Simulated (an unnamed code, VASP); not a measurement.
## CoPtO2: VASP beside the unnamed code

```
Co Pt O
1.0
     1.40509    0.81123    5.89887
    -1.40509    0.81123    5.89887
     0.00000   -1.62246    5.89887
Co Pt O
1 1 2
Direct
  0.50000 0.50000 0.50000
  0.00000 0.00000 0.00000
  0.88776 0.88776 0.88776
  0.11224 0.11224 0.11224
```

Alike in both runs: functional PBEsol; k mesh 18 × 18 × 18; occupations gaussian, width 0.1 eV; no spin polarisation.

The unnamed code relaxed the structure, and its values are those at the end. VASP's run is a single point on that final structure, the one shown.

|  | VASP | unnamed code |
| --- | --- | --- |
| version | VASP 6.6.1 | unnamed code |
| potentials or method | VASP PAW PBE potentials, release 64 (Co, Pt, O) | scalar-relativistic, plane waves, PAW |
| plane-wave cutoff (eV) | 520 | 420 |
| valence electrons in the cell | 31 | 47 |

VASP gave:

| Item | Value |
| --- | --- |
| gap on the k mesh at the Fermi level (eV) | none |
| pressure (GPa) | 0.2 |

Q: What did the unnamed code give for the same quantities?

A: gap on the k mesh at the Fermi level (eV): none; pressure (GPa): 0.0.

VASP's potentials were made for PBE, not for PBEsol. A gap of «none» marks a metal or a gap that the smearing closes. VASP's potentials hold 31 valence electrons a cell and the unnamed code's 47, so a difference there can come from the potentials and not from the codes.

Neither program's run includes spin-orbit coupling.

Time and hardware:

- unnamed code: 273 s of wall time on 1 thread (processor not recorded), started by `dft run input.yaml --threads 1 --pin off --max-ram 3072MiB --backend cpu --events-out ev --progress --plain --runs-dir out`.

Each run was timed once on a host shared with other jobs, which can slow it. The unnamed code's time covers its whole relaxation, of 8 steps. The unnamed code was a development build. These times show the scale of the cost.
